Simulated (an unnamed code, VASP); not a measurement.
## Two plane-wave programs on Ag3Os

Contents of INCAR:

```
ALGO = Fast
EDIFF = 1E-7
ENCUT = 520
GGA = PE
ISIF = 2
ISMEAR = 0
LASPH = True
LCHARG = False
LREAL = False
LWAVE = False
NBANDS = 51
NELM = 100
PREC = Accurate
SIGMA = 0.2
```

File KPOINTS:

```
k-points
0
Gamma
  8 4 2
```

The input POSCAR:

```
Ag3Os
1.0
    1.3973509496     -2.4202828407      0.0000000000
   -4.1920528488     -2.4202828407      0.0000000000
    0.0000000000      0.0000000000     -9.8033641099
Ag Os
6 2
Direct
    0.5000000000      0.5000000000      1.0000000000
    1.0000000000      0.0000000000      1.0000000000
    0.0000000000      0.6666666667      0.2546670568
    0.5000000000      0.1666666667      0.2546670568
    0.0000000000      0.6666666667      0.7453329432
    0.5000000000      0.1666666667      0.7453329432
    0.5000000000      0.5000000000      0.5000000000
    1.0000000000      1.0000000000      0.5000000000
```

Input for the unnamed code:

```yaml
crystal:
  lattice:
    - [1.3973509496, -2.4202828407, 0.0]
    - [-4.1920528488, -2.4202828407, 0.0]
    - [0.0, 0.0, -9.8033641099]
  atoms:
    - { symbol: Ag, position: [0.5, 0.5, 1.0] }
    - { symbol: Ag, position: [1.0, 0.0, 1.0] }
    - { symbol: Ag, position: [0.0, 0.6666666667, 0.2546670568] }
    - { symbol: Ag, position: [0.5, 0.1666666667, 0.2546670568] }
    - { symbol: Ag, position: [0.0, 0.6666666667, 0.7453329432] }
    - { symbol: Ag, position: [0.5, 0.1666666667, 0.7453329432] }
    - { symbol: Os, position: [0.5, 0.5, 0.5] }
    - { symbol: Os, position: [1.0, 1.0, 0.5] }
basis:
  ecutwfc: 420
kpoints:
  mp_grid: { grid: [8, 4, 2] }
hamiltonian:
  xc: pbe
scf:
  occupations: { method: gaussian, width: 0.2 }
  lower_state_search: "off"
output:
  forces: true
  stress: true
  eigenvalues: true
```

Alike in both runs: task single point; functional PBE; k mesh 8 × 4 × 2; occupations gaussian, width 0.2 eV; no spin polarisation.

|  | VASP | unnamed code |
| --- | --- | --- |
| version | VASP 6.6.1 | unnamed code |
| potentials or method | VASP PAW PBE potentials, release 64 (Ag, Os), cutoff 520 eV | scalar-relativistic, plane waves, PAW |
| valence electrons in the cell | 82 | 146 |

|  | VASP | unnamed code | unnamed code less VASP |
| --- | --- | --- | --- |
| gap on the k mesh at the Fermi level (eV) | none | none | - |
| pressure (GPa) | -0.1 | 0.1 | +0.27 |
| traceless stress, the component that is largest in VASP (GPa) | 0.13 | 0.14 | +0.012 |
| rms of the force components (eV/Å) | 0.010 | 0.010 | -0.0001 |

Atom by atom the forces differ by 0.001 eV/Å (rms over components). A gap of «none» marks a metal or a gap that the smearing closes. With one functional, cell and mesh, what is left measures potentials, basis and numerics. VASP's potentials hold 82 valence electrons a cell and the unnamed code's 146, so a difference there can come from the potentials and not from the codes.

Neither program's run includes spin-orbit coupling.

Run times:

- unnamed code: 22 s of wall time on 1 thread of an Intel Xeon at 2.7 GHz, started by `dft run input.yaml --threads 1 --pin off --max-ram 2560MiB --backend cpu --events-out ev --progress --plain --runs-dir out`.

Each run was timed once on a host shared with other jobs, which can slow it. A time includes anything else that the run computed. The unnamed code was a development build.
